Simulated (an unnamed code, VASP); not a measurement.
# CeO2 in VASP and in the unnamed code

```
CELL_PARAMETERS angstrom
0.00000 2.67637 2.67637
2.67637 0.00000 2.67637
2.67637 2.67637 0.00000
ATOMIC_POSITIONS crystal
Ce 0.00000 0.00000 0.00000
O 0.25000 0.25000 0.25000
O 0.75000 0.75000 0.75000
```

Alike in both runs: task single point; functional PBE; k mesh 8 × 8 × 8; occupations gaussian, width 0.02 eV; no spin polarisation.

```csv
,VASP,unnamed code
version,VASP 6.6.1,unnamed code
potentials or method,"VASP PAW PBE potentials, release 64 (Ce, O), cutoff 520 eV","scalar-relativistic, all-electron LAPW"
```

The unnamed code gave:

| Quantity | Value |
| --- | --- |
| gap on the k mesh at the Fermi level (eV) | 2.10 |
| least direct gap on the mesh (eV) | 2.22 |
| pressure (GPa) | 12.4 |

Q: Which values does VASP return?

A: gap on the k mesh at the Fermi level (eV): 2.05; least direct gap on the mesh (eV): 2.16; pressure (GPa): 12.3.

The unnamed code ran all-electron here, and VASP with PAW potentials.

Neither program's run includes spin-orbit coupling.

Run times:

- unnamed code: 31 s of wall time on 1 thread of an AMD EPYC 7R43 (Zen 3), started by `dft run input.yaml --threads 1 --pin off --max-ram 3072MiB --backend cpu --events-out ev --progress --plain --runs-dir out`.

Each time is that of a single run on a shared host, so it is rough. A time includes anything else that the run computed. The unnamed code was a development build.
